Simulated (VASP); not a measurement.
Write the native input for VASP 6.6.1 that does the following.

* Task: relaxation of cell and atoms
* Functional: PBE
* Potentials or basis: VASP PAW PBE potentials, release 64 (Gd, Ga_d, H)
* Cutoff: 600 eV
* k mesh: 6 × 6 × 2
* Occupations: gaussian, width 0.1 eV
* Spin: collinear spin, ferromagnetic start
* Starting moments: [7.53, 7.53, 0.0, 0.0, 0.0, 0.0] μB
* Dipole correction: no
* Further INCAR settings: ALGO = Normal; EDIFF = 1e-07; IBRION = 2; EDIFFG = -0.04; NSW = 90; ISIF = 3

The structure of GdGaH lies in POSCAR:

```
GdGaH
1.0
    3.5976868659      0.0000000000      0.0000000000
    0.0000000000      3.5976868659      0.0000000000
    0.0000000000      0.0000000000      7.9856052176
Gd Ga H
2 2 2
Direct
    0.0000000000      0.5000000000      0.1753467298
    0.5000000000      0.0000000000      0.8246532702
    0.5000000000      0.0000000000      0.4244606596
    0.0000000000      0.5000000000      0.5755393404
    0.0000000000      0.0000000000      0.0000000000
    0.5000000000      0.5000000000      0.0000000000
```

The cell was generated, and may not be a known phase.

One way to write it, as run:

INCAR

```
SYSTEM = GdGaH
ALGO = Normal
EDIFF = 1E-7
EDIFFG = -0.04
ENCUT = 600
GGA = PE
IBRION = 2
ISIF = 3
ISMEAR = 0
ISPIN = 2
LASPH = .True.
LCHARG = .False.
LMAXMIX = 6
LORBIT = 11
LREAL = .False.
LWAVE = .False.
MAGMOM = 7.53 7.53 0 0 0 0
NELM = 150
NSW = 90
PREC = Accurate
SIGMA = 0.1
```

KPOINTS

```
k-points
0
Gamma
  6 6 2
  0 0 0
```

Potentials or basis: VASP PAW PBE potentials, release 64 (Gd, Ga_d, H).

The run is started by

```console
$ cat potpaw_PBE.64/Gd/POTCAR potpaw_PBE.64/Ga_d/POTCAR potpaw_PBE.64/H/POTCAR > POTCAR
$ mpirun -np 1 vasp_std > vasp.out
```

Results of the run:

- Relaxed volume: 17.14 Å³/atom
- Relaxed cell: a = 3.595 Å, b = 3.595 Å, c = 7.957 Å, α = 90.00°, β = 90.00°, γ = 90.00°
- Space group after relaxing (to 0.1 Å): P4/nmm (No. 129)
- Energy gained by relaxing: 0.3 meV/atom
- Ionic steps: 4
- Pressure after relaxing: 0.2 GPa
- Largest force after relaxing: 0.032 eV/Å
- Net moment: 14.52 μB per cell
- Site moments: Gd +6.85; Ga +0.00; H -0.01 μB
- Valence electrons inside the program's atomic spheres: Gd 15.20; Ga 11.59; H 0.56

Caveat: the k points lie up to 0.39 Å⁻¹ apart in the final cell; semilocal functionals describe open f shells poorly, which spoils levels, moments and volumes.

Run time: 46 min on 1 thread of Oxide Virtual Turin-like Processor, with other jobs on the host, peak memory 0.39 GiB.
